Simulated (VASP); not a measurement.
# Ge (C2/c) in VASP: further runs, part 2 of 2

VASP 6.6.1.

## (3) Single point, LDA (atoms displaced along a vibrational mode, the cell strained)

The input, INCAR:

```
  PREC = Accurate
  ENCUT = 520
  EDIFF = 1E-6
  ISMEAR = 0
  SIGMA = 0.15
  LREAL = False
  LASPH = True
  NELM = 60
  ALGO = Normal
  ISIF = 2
  LWAVE = False
  LCHARG = True
  GGA = CA
  LELF = True
  LVHAR = True
  NBANDS = 21
```

The input, KPOINTS:

```
regular mesh
0
Gamma
  14 14 14
```

The input, POSCAR:

```
Ge
1.0
    0.0000000000      2.7450823156      2.9419727228
    2.7450823156      0.0000000000      2.9419727228
    2.7450823156      2.7450823156      0.0000000000
Ge
2
Direct
    0.5087522293      0.4912477707      0.4912477707
    0.7412477707      0.7587522293      0.7587522293
```

Potentials or basis: VASP PAW LDA potentials, release 64 (Ge_d).

Run with:

```bash
> cat potpaw_LDA.64/Ge_d/POTCAR > POTCAR
> mpirun -np 1 vasp_std > vasp.out
```

Run time: 14 min. Hardware: 1 thread of Intel Xeon 8259CL, shared host; peak memory 0.58 GiB.

The run converged. Its results:

* Free energy: -10.3055 eV
* Pressure: 0.7 GPa
* Largest force: 1.051 eV/Å
* Band gap on the k mesh: zero (bands 14 and 15 overlap by 0.36 eV)

Forces on the atoms (eV/Å):
```
Ge   1.051  0.000  0.000
Ge  -1.051  0.000  0.000
```

Stress tensor (GPa, compression positive):
```
 2.21  0.00  0.00
 0.00  2.67 -3.17
 0.00 -3.17 -2.90
```

Levels at points of the mesh, in eV from the Fermi level:
| k point | band 10 | band 11 | band 12 | band 13 | band 14 | band 15 | band 16 | band 17 | band 18 | band 19 |
| --- | --- | --- | --- | --- | --- | --- | --- | --- | --- | --- |
| (0.00, 0.00, 0.00) | -24.82 | -13.09 | -0.75 | -0.12 | 0.10 | 0.32 | 2.12 | 2.31 | 2.89 | 6.15 |
| (0.50, 0.00, 0.00) | -24.79 | -11.06 | -7.57 | -2.08 | -1.06 | -0.23 | 3.29 | 3.89 | 6.83 | 10.42 |
| (0.00, 0.00, 0.50) | -24.77 | -10.83 | -8.13 | -1.80 | -1.22 | 0.06 | 3.30 | 4.20 | 6.99 | 9.98 |
| (0.50, 0.50, 0.00) | -24.76 | -9.37 | -9.37 | -2.91 | -2.91 | 0.90 | 0.90 | 9.41 | 9.41 | 11.22 |
| (0.50, 0.00, 0.50) | -24.78 | -9.02 | -9.02 | -3.39 | -3.39 | 0.33 | 0.33 | 9.20 | 9.20 | 11.16 |
| (0.00, 0.50, 0.50) | -24.79 | -9.33 | -8.66 | -3.56 | -3.28 | 0.05 | 0.62 | 8.97 | 9.44 | 10.88 |

Caveat: the cell differs from its parent crystal (atoms displaced along a vibrational mode, the cell strained); the stress differs along the axes, from -3 to 3 GPa; semilocal functionals underestimate gaps, and a narrow one can read as zero; forces of over 1 eV/Å act on the atoms, so gaps and moduli don't describe the material at rest.

## (4) Single point, LDA (atoms displaced along a vibrational mode, the cell strained)

The input, INCAR:

```
SYSTEM = Ge
  PREC = Accurate
  ENCUT = 520
  EDIFF = 1E-6
  ISMEAR = 0
  SIGMA = 0.15
  LREAL = .FALSE.
  LASPH = .TRUE.
  NELM = 80
  ALGO = Normal
  ISIF = 2
  LWAVE = .FALSE.
  LCHARG = .FALSE.
  NBANDS = 21
```

The input, KPOINTS:

```
Automatic mesh
0
G
  14 14 14
  0 0 0
```

The input, POSCAR:

```
Ge
1.0
    0.0000000000      2.8763425870      2.6794521798
    2.8763425870      0.0000000000      2.6794521798
    2.8763425870      2.8763425870      0.0000000000
Ge
2
Direct
    0.5029174098      0.4970825902      0.4970825902
    0.7470825902      0.7529174098      0.7529174098
```

Potentials or basis: VASP PAW LDA potentials, release 64 (Ge_d).

Run with:

```bash
> cat potpaw_LDA.64/Ge_d/POTCAR > POTCAR
> mpirun -np 1 vasp_std > vasp.out
```

OUTCAR:

```text
SYSTEM = Ge
   PREC = Accurate
   ENCUT = 520
   EDIFF = 1E-6
   ISMEAR = 0
   LREAL = .FALSE.
   LASPH = .TRUE.
   NELM = 80
   ISIF = 2

 ion  position               nearest neighbor table
   1  0.503  0.497  0.497-   2 2.42   2 2.42   2 2.46   2 2.46
   2  0.747  0.753  0.753-   1 2.42   1 2.42   1 2.46   1 2.46

  LATTYP: Found a body centered tetragonal cell.
 ALAT       =     4.0677626966
 C/A-ratio  =     1.3174083051

  Lattice vectors:

 A1 = (   0.0000000000,  -2.8763425870,  -2.6794521798)
 A2 = (   0.0000000000,   2.8763425870,  -2.6794521798)
 A3 = (   2.8763425870,   0.0000000000,   2.6794521798)

Analysis of symmetry for initial positions (statically):
=====================================================================
 Subroutine PRICEL returns:
 Original cell was already a primitive cell.

 Routine SETGRP: Setting up the symmetry group for a
 body centered tetragonal supercell.

 Subroutine GETGRP returns: Found  4 space group operations
 (whereof  2 operations were pure point group operations)
 out of a pool of 16 trial point group operations.

The static configuration has the point symmetry C_2 .
 The point group associated with its full space group is C_2h.

[... 160 lines left out ...]
  energy without entropy =      -10.35331597  energy(sigma->0) =      -10.35389656

 E-fermi :   4.9838     XC(G=0): -10.3932

 val. band max:        4.9780744803   @ k =   0.3571   0.3571   0.0000
 cond. band min:       5.0219264821   @ k =   0.0000   0.0000   0.5000
 fundamental gap:      0.0438520018
 Fermi energy:         4.9837744460

 k-point     1 :       0.0000    0.0000    0.0000
  band No.  band energies     occupation
      1     -20.0580      2.00000
      2     -20.0353      2.00000
      3     -20.0311      2.00000
      4     -20.0076      2.00000
      5     -19.9986      2.00000
      6     -19.7949      2.00000
[... 565 lines left out ...]
     20      14.1902      0.00000
     21      14.8393      0.00000

 [... further k-points ...]

------------------------ aborting loop because EDIFF is reached ----------------------------------------

  FORCE on cell =-STRESS in cart. coord.  units (eV):
  Direction    XX          YY          ZZ          XY          YZ          ZX
  --------------------------------------------------------------------------------------
  -------------------------------------------------------------------------------------
  Total       -0.3111795     -0.3015388      0.9357604      0.0000000     -0.2914387      0.0000000
  in kB      -11.2451249    -10.8967384     33.8156700      0.0000000    -10.5317497      0.0000000
  external PRESSURE =       3.8912689 kB  Pullay stress =       0.0000000 kB

 VOLUME and BASIS-vectors are now :
 -----------------------------------------------------------------------------
  energy-cutoff  :      520.00
  volume of cell :       44.34
      direct lattice vectors                 reciprocal lattice vectors
     0.000000000  2.876342587  2.679452180    -0.173831866  0.173831866  0.186605308
     2.876342587  0.000000000  2.679452180     0.173831866 -0.173831866  0.186605308
     2.876342587  2.876342587  0.000000000     0.173831866  0.173831866 -0.186605308

 POSITION                                       TOTAL-FORCE (eV/Angst)
 -----------------------------------------------------------------------------------
      2.85956      2.87634      2.67945         0.371558      0.000000      0.000000
      4.33130      4.31451      4.01918        -0.371558      0.000000      0.000000
 -----------------------------------------------------------------------------------
    total drift:                                0.000000      0.000000      0.000000

  FREE ENERGIE OF THE ION-ELECTRON SYSTEM (eV)
  ---------------------------------------------------
  free  energy   TOTEN  =       -10.3544771508 eV

  energy  without entropy=      -10.3533159723  energy(sigma->0) =      -10.35389656
```

Run time: 13 min. Hardware: 1 thread of Intel Xeon 8259CL, shared host; peak memory 0.58 GiB.

What came out:

* Free energy: -10.3545 eV
* Pressure: 0.4 GPa
* Largest force: 0.372 eV/Å
* Band gap on the k mesh: zero (bands 14 and 15 overlap by 0.16 eV)

Forces in eV/Å, atoms in the order of the input:
```
Ge   0.372  0.000  0.000
Ge  -0.372  0.000  0.000
```

Stress tensor (GPa, compression positive):
```
-1.12  0.00  0.00
 0.00 -1.09 -1.05
 0.00 -1.05  3.38
```

Caveat: the cell differs from its parent crystal (atoms displaced along a vibrational mode, the cell strained); semilocal functionals underestimate gaps, and a narrow one can read as zero.

## (5) Summary

```tsv
cell	gap on the mesh (eV)	pressure (GPa)	largest force (eV/Å)
a = 4.050, b = 4.050, c = 3.836 Å, angles 61.7, 61.7, 56.5°, 2 atoms, atomic positions A	none	0.7	0.69
a = 4.024, b = 4.024, c = 3.882 Å, angles 61.2, 61.2, 57.7°, 2 atoms, atomic positions B	none	0.7	1.05
a = 3.931, b = 3.931, c = 4.068 Å, angles 58.8, 58.8, 62.3°, 2 atoms, atomic positions C	none	0.4	0.37
```

Alike in all rows: task single point; level LDA; potentials or basis VASP PAW LDA potentials, release 64 (Ge_d); no spin polarisation; k mesh 14 × 14 × 14; cutoff (eV) 520; smearing gaussian 0.15 eV.

Caveats: semilocal functionals underestimate gaps, and a narrow one can read as zero; the stress differs along the axes, from -5 to 4 GPa (at least some runs); the stress differs along the axes, from -3 to 3 GPa (at least some runs); forces of over 1 eV/Å act on the atoms, so gaps and moduli don't describe the material at rest (at least some runs).

Absolute energies hang on the potentials; compare differences alone.

The gap in the log of VASP goes by the Fermi energy; the results here count the filled bands.